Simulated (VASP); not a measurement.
Crystal: MoSe3.

```
CELL_PARAMETERS angstrom
6.69061 0.00000 0.00000
-3.34531 5.79424 0.00000
0.00000 0.00000 3.00556
ATOMIC_POSITIONS crystal
Mo 0.00000 0.00000 0.00000
Se 0.29920 0.00000 0.50000
Se 0.00000 0.29920 0.50000
Se 0.70080 0.70080 0.50000
```

Base run:

```yaml
Program: VASP 6.6.1
Functional: r2SCAN
Potentials_or_basis: VASP PAW PBE potentials, release 64 (Mo_sv, Se)
Cutoff: 520 eV
k_mesh: 6 × 6 × 12
Occupations: gaussian, width 0.1 eV
Spin: no spin polarisation
```

Its results: band gap on the k mesh zero (bands 16 and 17 overlap by 0.09 eV); pressure -1.0 GPa; largest force 0.159 eV/Å.

Task: The run is repeated on the same cell with these changes: functional from r2SCAN to PBE; further incar settings from ALGO = Normal; EDIFF = 1e-06; NBANDS = 24 to ALGO = Normal; EDIFF = 1e-07; NBANDS = 24. What comes out?

Result: Band gap on the k mesh zero (bands 16 and 17 overlap by 0.19 eV); pressure 0.2 GPa; largest force 0.031 eV/Å.

Caveats: the PAW data sets were made with another functional, which shifts forces and pressure a little (at least some runs).

Wall times with 4 atoms in the input: PBE single point, 71 s; r2SCAN single point, 3.5 min. They ran on one MPI rank of Intel Xeon 6975P-C (Granite Rapids). Launch command: `mpirun -np 1 vasp_std > vasp.out`. Each time covers all that its run computed. The hosts were shared, so the times are rough.
